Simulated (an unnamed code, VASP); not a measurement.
TaN: VASP beside the unnamed code

```xyz
6
Lattice="5.1960 0.0000 0.0000 -2.5980 4.4999 0.0000 0.0000 0.0000 2.9110" Properties=species:S:1:pos:R:3 pbc="T T T"
Ta    0.0000    2.9999    1.4555
Ta    2.5980    1.5000    1.4555
Ta    0.0000    0.0000    0.0000
N     2.0412    0.0000    0.0000
N     1.5774    2.7321    0.0000
N    -1.0206    1.7678    0.0000
```

Alike in both runs: task single point; functional LDA; k mesh 4 × 4 × 6; occupations gaussian, width 0.05 eV; collinear spin; Hubbard terms Ta d U = 8.0 eV.

```csv
,VASP,unnamed code
version,VASP 6.6.1,unnamed code
potentials or method,"VASP PAW LDA potentials, release 64 (Ta_sv_GW, N)","scalar-relativistic, plane waves, PAW"
plane-wave cutoff (eV),700,420
valence electrons in the cell,54,54
```

The unnamed code gave:

```
gap on the k mesh at the Fermi level (eV)                     : none
pressure (GPa)                                                : -1.2
traceless stress, the component that is largest in VASP (GPa) : -0.57
rms of the force components (eV/Å)                            : 0.085
net moment per atom (μB)                                      : 0.01
size of the moment on the site where the two differ most (μB) : 0.06
```

Problem. Estimate VASP's values.

Solution. gap on the k mesh at the Fermi level (eV): none; pressure (GPa): 17.1; traceless stress, the component that is largest in VASP (GPa): 2.07; rms of the force components (eV/Å): 0.200; net moment per atom (μB): 0.00; size of the moment on the site where the two differ most (μB): 0.00.

LDA's correlation is that of Perdew and Zunger in VASP and of Perdew and Wang (1992) in the unnamed code. Site moments also hang on the region over which each program counts them. The programs project onto different local orbitals, so the same U acts differently, and such runs can settle in different states. Atom by atom the forces differ by 0.285 eV/Å (rms over components). A gap of «none» marks a metal or a gap that the smearing closes. The unnamed code's warnings: filled band counts differ across k points, seeded moment not kept, specified occupation not kept, stress scf threshold loose, symmetry narrowed by occupation matrices.

Spin-orbit coupling is off throughout.

Cost of the runs:

- unnamed code: 52 s of wall time on 4 threads of an Arm Neoverse V1, started by `dft run input.yaml --threads 4 --pin off --max-ram 6144MiB --backend cpu --events-out ev --progress --plain --runs-dir out`.

Each time is that of a single run on a host shared with other jobs, which can slow it. A run may also have computed things that aren't shown. The unnamed code was a development build. These times show the scale of the cost.
